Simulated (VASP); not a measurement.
Mg2WAu, 4 atoms in the cell. The structure is hexagonal, space group P-6m2 (No. 187). The conventional cell has a = 3.122 Å, b = 3.122 Å, c = 9.459 Å, α = 90.00°, β = 90.00°, γ = 120.00°. Within 3.9 Å of Mg (site symmetry 3m) lie 3 W at 2.97 Å and 3 Au at 2.97 Å and 6 Mg at 3.12 Å. Within 3.9 Å of W (site symmetry -6m2) lie 6 Mg at 2.97 Å and 6 W at 3.12 Å. Au (site symmetry -6m2) has 6 Mg at 2.97 Å and 6 Au at 3.12 Å within 3.9 Å. The cell was generated, and may not be a known phase.

```yaml
Program: VASP 6.6.1
Task: relaxation of cell and atoms
Functional: PBE
Potentials_or_basis: VASP PAW PBE potentials, release 64 (Mg, W_sv, Au)
Cutoff: 600 eV
k_mesh: 6 × 6 × 2
Occupations: gaussian, width 0.1 eV
Spin: no spin polarisation
Dipole_correction: no
Further_INCAR_settings: ALGO = Normal; EDIFF = 1e-07; IBRION = 2; EDIFFG = -0.04; NSW = 90; ISIF = 3
```

Potentials or basis: VASP PAW PBE potentials, release 64 (Mg, W_sv, Au).

Run with:

```console
$ cat potpaw_PBE.64/Mg/POTCAR potpaw_PBE.64/W_sv/POTCAR potpaw_PBE.64/Au/POTCAR > POTCAR
$ mpirun -np 1 vasp_std > vasp.out
```

Hardware: 1 thread of Intel Xeon 8481C (shared host).

Estimate the wall time of this run.

Wall time 5.7 min on 1 thread of Intel Xeon 8481C, on a shared host, peak memory 0.26 GiB. Counts: scf iterations 88, k points 14, ion steps 9.
